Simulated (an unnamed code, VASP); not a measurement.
**CaPdC6N6 in VASP and in the unnamed code**

```
CELL_PARAMETERS angstrom
0.00000 5.74697 5.74697
5.74697 0.00000 5.74697
5.74697 5.74697 0.00000
ATOMIC_POSITIONS crystal
Ca 0.00000 0.00000 0.00000
Pd 0.50000 0.50000 0.50000
C 0.77408 0.22592 0.22592
C 0.22592 0.77408 0.22592
C 0.22592 0.22592 0.77408
C 0.22592 0.77408 0.77408
C 0.77408 0.22592 0.77408
C 0.77408 0.77408 0.22592
N 0.67241 0.32759 0.32759
N 0.32759 0.67241 0.32759
N 0.32759 0.32759 0.67241
N 0.32759 0.67241 0.67241
N 0.67241 0.32759 0.67241
N 0.67241 0.67241 0.32759
```

Alike in both runs: functional PBE; k mesh 4 × 4 × 4; occupations gaussian, width 0.1 eV; no spin polarisation.

The unnamed code relaxed the structure, and its values are those at the end. VASP's run is a single point on that final structure, the one shown.

|  | VASP | unnamed code |
| --- | --- | --- |
| version | VASP 6.6.1 | unnamed code |
| potentials or method | VASP PAW PBE potentials, release 64 (Ca_sv, Pd, C, N) | scalar-relativistic, plane waves, PAW |
| plane-wave cutoff (eV) | 520 | 420 |
| valence electrons in the cell | 74 | 82 |

```tsv
	VASP	unnamed code	unnamed code less VASP
gap on the k mesh at the Fermi level (eV)	2.99	3.02	+0.033
least direct gap on the mesh (eV)	2.99	3.02	+0.033
pressure (GPa)	0.3	0.0	-0.26
rms of the force components (eV/Å)	0.208	0.007	-0.2009
```

One of these differences is far larger than is usual between the two programs; its cause wasn't traced. With one functional, cell and mesh, what is left measures potentials, basis and numerics. VASP's potentials hold 74 valence electrons a cell and the unnamed code's 82, so a difference there can come from the potentials and not from the codes.

Noted on VASP's run: the standard files for N, O and F lose accuracy on very short bonds.

Time and hardware:

|  | VASP | unnamed code |
| --- | --- | --- |
| wall time | not given | 237 s |
| run on | 1 core | 1 thread |
| processor | AMD EPYC 7R43 (Zen 3) | Arm Neoverse N1 |
| launch command | `mpirun -np 1 vasp_std > vasp.out` | `dft run input.yaml --threads 1 --pin off --max-ram 2560MiB --backend cpu --events-out ev --progress --plain --runs-dir out` |

Each run was timed once on a shared host, so it is rough. The unnamed code's time covers its whole relaxation, of 10 steps. The unnamed code was a development build.
